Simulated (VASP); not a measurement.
Input of a VASP 6.6.1 run:

File INCAR:

```
ALGO = Normal
EDIFF = 1E-6
ENCUT = 600
GGA = PE
GGA_COMPAT = F
ISIF = 2
ISMEAR = 0
LASPH = T
LCHARG = T
LELF = T
LREAL = F
LVHAR = T
LWAVE = F
NBANDS = 26
NELM = 120
PREC = Accurate
SIGMA = 0.15
```

KPOINTS

```
k-points
0
Gamma
  5 5 5
```

The input POSCAR:

```
NbAl2N3
1.0
   -1.5305121167      2.1298398587      5.2365237908
    1.5305121167     -2.1298398587      5.2365237908
    1.5305121167      2.1298398587     -5.2365237908
Al Nb N
2 1 3
Direct
    0.3594517359      0.3594517359      0.0000000000
    0.6405482641      0.6405482641      0.0000000000
    0.0000000000      0.0000000000      0.0000000000
    0.5000000000      0.0000000000      0.5000000000
    0.1857279853      0.1857279853      0.0000000000
    0.8142720147      0.8142720147      0.0000000000
```

Potentials or basis: VASP PAW PBE potentials, release 64 (Al, Nb_sv, N).

Launch:

```sh
$ cat potpaw_PBE.64/Al/POTCAR potpaw_PBE.64/Nb_sv/POTCAR potpaw_PBE.64/N/POTCAR > POTCAR
$ mpirun -np 1 vasp_std > vasp.out
```

Task: What does it give for the pressure?

Result: -0.4 GPa.

Task: What does it give for the band gap on the k mesh?

Result: Zero (bands 17 and 18 overlap by 0.93 eV).

Task: Predict the largest force.

Result: 0.019 eV/Å.

Stress tensor (GPa, compression positive):
```
-0.47  0.00  0.00
 0.00 -0.47  0.00
 0.00  0.00 -0.35
```

Caveat: the k points lie up to 0.43 Å⁻¹ apart, too coarse for converged energies and pressures of a metal.

Time and hardware: the PBE single point behind this (6 atoms in its input) took 2.4 min on one MPI rank of Intel Xeon 8481C. The host was shared, so the time is rough.
